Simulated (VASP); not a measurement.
Set up this calculation in VASP 6.6.1, as the native input.

| Item | Value |
| --- | --- |
| Task | relaxation of cell and atoms |
| Functional | PBE |
| Potentials or basis | VASP PAW PBE potentials, release 64 (Nb_sv, Pd, Se) |
| Cutoff | 600 eV |
| k mesh | 12 × 12 × 8 |
| Occupations | gaussian, width 0.1 eV |
| Spin | no spin polarisation |
| Dipole correction | no |
| Further INCAR settings | ALGO = Normal; EDIFF = 1e-07; IBRION = 2; EDIFFG = -0.01; NSW = 100; ISIF = 3 |

The structure of NbPdSe3 lies in POSCAR:

```
NbPdSe3
1.0
    5.5181706239      0.0000000000      0.0000000000
   -2.7590853120      4.7788759427      0.0000000000
    0.0000000000      0.0000000000      5.0635587369
Nb Pd Se
1 1 3
Direct
    0.0000000000      0.0000000000      0.5000000000
    0.0000000000      0.0000000000      0.0000000000
    0.5000000000      0.0000000000      0.5000000000
    0.0000000000      0.5000000000      0.5000000000
    0.5000000000      0.5000000000      0.5000000000
```

The cell was generated, and may not be a known phase.

These files were run (other wordings do the same):

INCAR

```
SYSTEM = NbPdSe3
ALGO     = Normal         ! electronic algorithm
EDIFF    = 1E-7           ! SCF threshold, eV
EDIFFG   = -0.01          ! ionic threshold
ENCUT    = 600            ! plane-wave cutoff, eV
GGA      = PE             ! functional
IBRION   = 2              ! ionic algorithm
ISIF     = 3              ! what is computed and relaxed
ISMEAR   = 0              ! smearing method
LASPH    = .TRUE.         ! aspherical terms in the spheres
LCHARG   = .FALSE.        ! write CHGCAR
LREAL    = .FALSE.        ! projectors in reciprocal space
LWAVE    = .FALSE.        ! write WAVECAR
NELM     = 60             ! most SCF steps
NSW      = 100            ! ionic steps
PREC     = Accurate       ! precision mode
SIGMA    = 0.1            ! smearing width, eV
```

KPOINTS

```
k-points
0
G
  12 12 8
  0 0 0
```

Potentials or basis: VASP PAW PBE potentials, release 64 (Nb_sv, Pd, Se).

Launch:

```bash
$ cat potpaw_PBE.64/Nb_sv/POTCAR potpaw_PBE.64/Pd/POTCAR potpaw_PBE.64/Se/POTCAR > POTCAR
$ mpirun -np 1 vasp_std > vasp.out
```

It gave:

* Relaxed volume: 26.71 Å³/atom
* Relaxed cell: a = 5.512 Å, b = 5.512 Å, c = 5.077 Å, α = 90.00°, β = 90.00°, γ = 120.00°
* Space group after relaxing (to 0.1 Å): P6/mmm (No. 191)
* Energy gained by relaxing: 0.1 meV/atom
* Ionic steps: 5
* Pressure after relaxing: 0.0 GPa
* Band gap on the k mesh: zero (an odd number of electrons rules out a gap without spin polarisation)

Caveat: an odd number of electrons without spin polarisation forces a metal; a magnetic or distorted state may lie lower.

Run time: 21 min on 1 thread of Intel(R) Xeon(R) Platinum 8488C (Sapphire Rapids), with other jobs on the host, peak memory 0.61 GiB.
